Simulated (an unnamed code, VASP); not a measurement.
## Ta2Tl in VASP and in the unnamed code

```
Tl Ta
1.0
     0.00000    3.92503    3.92503
     3.92503    0.00000    3.92503
     3.92503    3.92503    0.00000
Tl Ta
2 4
Direct
  0.12500 0.12500 0.12500
  0.87500 0.87500 0.87500
  0.50000 0.50000 0.50000
  0.50000 0.50000 0.00000
  0.50000 0.00000 0.50000
  0.00000 0.50000 0.50000
```

Alike in both runs: functional PBEsol; k mesh 7 × 7 × 7; occupations fermi-dirac, width 0.05 eV; no spin polarisation.

The unnamed code relaxed the structure, and its values are those at the end. VASP's run is a single point on that final structure, the one shown.

```csv
,VASP,unnamed code
version,VASP 6.6.1,unnamed code
potentials or method,"VASP PAW PBE potentials, release 64 (Tl_d, Ta_pv)","PAW with the unnamed code's default frozen-core files, scalar-relativistic"
plane-wave cutoff (eV),520,420
valence electrons in the cell,70,78
```

```tsv
	VASP	unnamed code	unnamed code less VASP
pressure (GPa)	0.1	0.0	-0.08
```

VASP's potentials were made for PBE, not for PBEsol. With one functional, cell and mesh, what is left measures potentials, basis and numerics. VASP's potentials hold 70 valence electrons a cell and the unnamed code's 78, so a difference there can come from the potentials and not from the codes.

Spin-orbit coupling is off throughout.

Time and hardware:

- unnamed code: 9 s of wall time on 2 threads of an Intel Xeon 6975P-C (Granite Rapids), started by `dft run input.yaml --threads 2 --pin off --max-ram 5120MiB --backend cpu --events-out ev --progress --plain --runs-dir out`.

Each run was timed once on a shared host, so it is rough. The unnamed code's time covers its whole relaxation, of 6 steps. The unnamed code was a development build. These times show the scale of the cost.
